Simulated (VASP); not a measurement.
MoS2: single point with PBEsol+D4

The system is MoS2, a slab with vacuum.

```xyz
3
Lattice="3.1553 0.0000 0.0000 -1.5776 2.7326 0.0000 0.0000 0.0000 24.5200" Properties=species:S:1:pos:R:3 pbc="T T T"
S     1.5776    0.9109    7.3518
S     1.5776    0.9109   10.4525
Mo    0.0000    1.8217    8.9028
```

| Quantity | Value |
| --- | --- |
| Program | VASP 6.6.1 |
| Task | single point |
| Functional | PBEsol |
| Dispersion | D4 |
| Potentials or basis | VASP PAW PBE potentials, release 64 (S, Mo_sv) |
| Cutoff | 400 eV |
| k mesh | 12 × 12 × 1 |
| Occupations | gaussian, width 0.04 eV |
| Spin | no spin polarisation |

```yaml
Largest_force: 0.021 eV/Å
Band_gap_on_the_k_mesh: 1.75 eV
Dispersion_energy_per_atom: -0.169 eV
```

Forces in eV/Å, atoms in the order of the input:
```
S    0.000  0.000 -0.001
S    0.000  0.000  0.021
Mo   0.000  0.000 -0.020
```

Levels at points of the mesh, in eV from the valence-band top:
| k point | band 11 | band 12 | band 13 | band 14 | band 15 | band 16 |
| --- | --- | --- | --- | --- | --- | --- |
| (0.00, 0.00, 0.00) | -1.50 | -1.50 | 0.00 | 2.88 | 2.88 | 3.17 |
| (0.50, 0.00, 0.00) | -1.87 | -0.92 | -0.64 | 2.36 | 2.89 | 3.97 |

It took 61 s on 1 thread of Intel Xeon 8481C, with other jobs on the host, peak memory 0.28 GiB.

Caveat: the PAW data sets were made with another functional, which shifts forces and pressure a little.
